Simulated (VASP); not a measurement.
A run of VASP 6.6.1 is set up as follows.

Contents of INCAR:

```
ALGO = Normal ; DIPOL = 0.5 0.5 0.500
EDIFF = 1E-6 ; ENCUT = 520
GGA = PE ; GGA_COMPAT = F
IDIPOL = 3 ; ISIF = 2
ISMEAR = 0 ; IVDW = 12
LASPH = T ; LCHARG = F
LDIPOL = T ; LREAL = F
LWAVE = F ; NBANDS = 18
NELM = 120 ; NELMDL = -8
PREC = Accurate ; SIGMA = 0.02
```

Contents of KPOINTS:

```
k-points
0
Gamma
  9 9 1
```

POSCAR

```
HfO2
1.0
    2.9830000000      0.0000000000      0.0000000000
   -1.4915000000      2.5833537795      0.0000000000
    0.0000000000      0.0000000000     32.0000000000
Hf O
1 2
Direct
    0.0000000000      0.0000000000      0.5000000000
    0.3333333333      0.6666666667      0.5283125000
    0.6666666667      0.3333333333      0.4716875000
```

Potentials or basis: VASP PAW PBE potentials, release 64 (Hf_pv, O).

Command:

```sh
$ cat potpaw_PBE.64/Hf_pv/POTCAR potpaw_PBE.64/O/POTCAR > POTCAR
$ mpirun -np 1 vasp_std > vasp.out
```

**Question.** Estimate the band gap on the k mesh.

**Answer.** 5.89 eV (least direct gap 6.15 eV).

**Question.** Estimate the largest force.

**Answer.** 4.589 eV/Å.

**Question.** Predict the dispersion energy per atom.

**Answer.** -0.129 eV.

Forces in eV/Å, atoms in the order of the input:
```
Hf   0.000  0.000  0.000
O    0.000  0.000  4.589
O    0.000  0.000 -4.589
```

Caveat: spin-orbit coupling is left out, which moves the levels of the heavy elements.

The PBE+D3(BJ) single point behind this (3 atoms in its input) took 47 s of wall time on one MPI rank of Intel Xeon 6975P-C (Granite Rapids). The host was shared, so the time is rough.
